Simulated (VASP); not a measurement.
Input of a VASP 6.6.1 run:

File INCAR:

```
PREC = Accurate
ENCUT = 600
EDIFF = 1E-6
ISMEAR = 0
SIGMA = 0.05
LREAL = F
LASPH = T
NELM = 200
ALGO = Normal
ISIF = 2
LWAVE = F
LCHARG = T
ISPIN = 2
MAGMOM = 0.99 0.31
LORBIT = 11
NUPDOWN = 2.2
LMAXMIX = 4
LDAU = T
LDAUTYPE = 1
LDAUL = 2 -1
LDAUU = 2 0
LDAUJ = 0.9 0
LDAUPRINT = 1
GGA = CA
LELF = T
LVHAR = T
NBANDS = 19
GGA_COMPAT = F
```

KPOINTS

```
regular mesh
0
Gamma
  7 7 7
```

The input POSCAR:

```
TaN
1.0
    2.9380011100      0.0000000000      0.0000000000
   -1.4690005500      2.5443836000      0.0000000000
    0.0000000000      0.0000000000      2.8830022100
Ta N
1 1
Direct
    0.3333333333      0.6666666667      0.5000000000
    0.0000000000      0.0000000000      0.0000000000
```

Potentials or basis: VASP PAW LDA potentials, release 64 (Ta_pv, N).

Launch:

```sh
$ cat potpaw_LDA.64/Ta_pv/POTCAR potpaw_LDA.64/N/POTCAR > POTCAR
$ mpirun -np 1 vasp_std > vasp.out
```

Q: Predict the pressure.

A: 25.4 GPa.

Eigenvalues of the final occupation matrices:
```csv
site,spin,trace,eigenvalues
site 1 d,1,1.97,0.29 0.29 0.45 0.45 0.48
site 1 d,2,0.61,0.08 0.10 0.10 0.17 0.17
```

Caveat: the cell stands under pressure; spin-orbit coupling is left out, which moves the levels of the heavy elements; the total moment is fixed, so each spin has its own Fermi level and the state may be an excited one. The state reached can hang on the start; a lower one may exist.

Run time: the LDA+U single point behind this (2 atoms in its input) took 12 s (wall time) on one MPI rank of Intel Xeon 8481C. The host was shared with other jobs, which can slow a run.
